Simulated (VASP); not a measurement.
Set up this calculation in VASP 6.6.1, as the native input.

| Item | Value |
| --- | --- |
| Task | relaxation of cell and atoms |
| Functional | r2SCAN |
| Potentials or basis | VASP PAW PBE potentials, release 64 (In_d, Se) |
| Cutoff | 600 eV |
| k mesh | 4 × 4 × 4 |
| Occupations | gaussian, width 0.1 eV |
| Spin | no spin polarisation |
| Dipole correction | no |
| Further INCAR settings | ALGO = Normal; EDIFF = 1e-07; IBRION = 2; EDIFFG = -0.04; NSW = 90; ISIF = 3 |

Crystal: InSe2.

```
In Se
1.0
     6.16218    0.00000    0.00000
     0.00000    6.16218    0.00000
     0.00000    0.00000    3.96907
In Se
2 4
Direct
  0.00000 0.00000 0.00000
  0.50000 0.50000 0.50000
  0.30600 0.30600 0.00000
  0.19400 0.80600 0.50000
  0.69400 0.69400 0.00000
  0.80600 0.19400 0.50000
```

The input as run:

POSCAR

```
InSe2
1.0
    6.1621803235      0.0000000000      0.0000000000
    0.0000000000      6.1621803235      0.0000000000
    0.0000000000      0.0000000000      3.9690665166
In Se
2 4
Direct
    0.0000000000      0.0000000000      0.0000000000
    0.5000000000      0.5000000000      0.5000000000
    0.3060000000      0.3060000000      0.0000000000
    0.1940000000      0.8060000000      0.5000000000
    0.6940000000      0.6940000000      0.0000000000
    0.8060000000      0.1940000000      0.5000000000
```

INCAR.step1

```
SYSTEM = InSe2
PREC = Accurate
ENCUT = 600
ISMEAR = 0
SIGMA = 0.1
LREAL = .False.
LASPH = .True.
NELM = 80
GGA = PE
ALGO = Normal
EDIFF = 1E-4
LWAVE = .True.
LCHARG = .False.
```

INCAR.step2

```
SYSTEM = InSe2
PREC = Accurate
ENCUT = 600
EDIFF = 1E-7
ISMEAR = 0
SIGMA = 0.1
LREAL = .False.
LASPH = .True.
NELM = 80
ALGO = Normal
ISIF = 3
LWAVE = .False.
LCHARG = .False.
METAGGA = R2SCAN
LMIXTAU = .True.
IBRION = 2
NSW = 90
EDIFFG = -0.04
ISTART = 1
```

KPOINTS

```
Automatic mesh
0
Gamma
  4 4 4
  0 0 0
```

Potentials or basis: VASP PAW PBE potentials, release 64 (In_d, Se).

Command:

```sh
$ cat potpaw_PBE.64/In_d/POTCAR potpaw_PBE.64/Se/POTCAR > POTCAR
$ cp INCAR.step1 INCAR
$ mpirun -np 1 vasp_std > vasp.out
$ cp INCAR.step2 INCAR
$ mpirun -np 1 vasp_std > vasp.out
```

Results of the run:

The relaxed volume is 27.89 Å³/atom. The relaxed cell is a = 6.395 Å, b = 6.395 Å, c = 4.091 Å, α = 90.00°, β = 90.00°, γ = 90.00°. The space group after relaxing (to 0.1 Å) is P4_2/mnm (No. 136) and the energy gained by relaxing is 61.9 meV/atom. The ionic steps are 6 and the pressure after relaxing is 0.1 GPa. The largest force after relaxing is 0.020 eV/Å. The band gap on the k mesh is zero (bands 25 and 26 overlap by 0.96 eV).

Caveat: the k points lie up to 0.38 Å⁻¹ apart in the final cell, too coarse for converged energies and pressures of a metal; the PAW data sets were made with another functional, which shifts forces and pressure a little; spin-orbit coupling is left out, which moves the levels of the heavy elements.

Wall time 18 min on 1 thread of Intel(R) Xeon(R) 6975P-C (Granite Rapids) (shared host), peak memory 0.35 GiB.
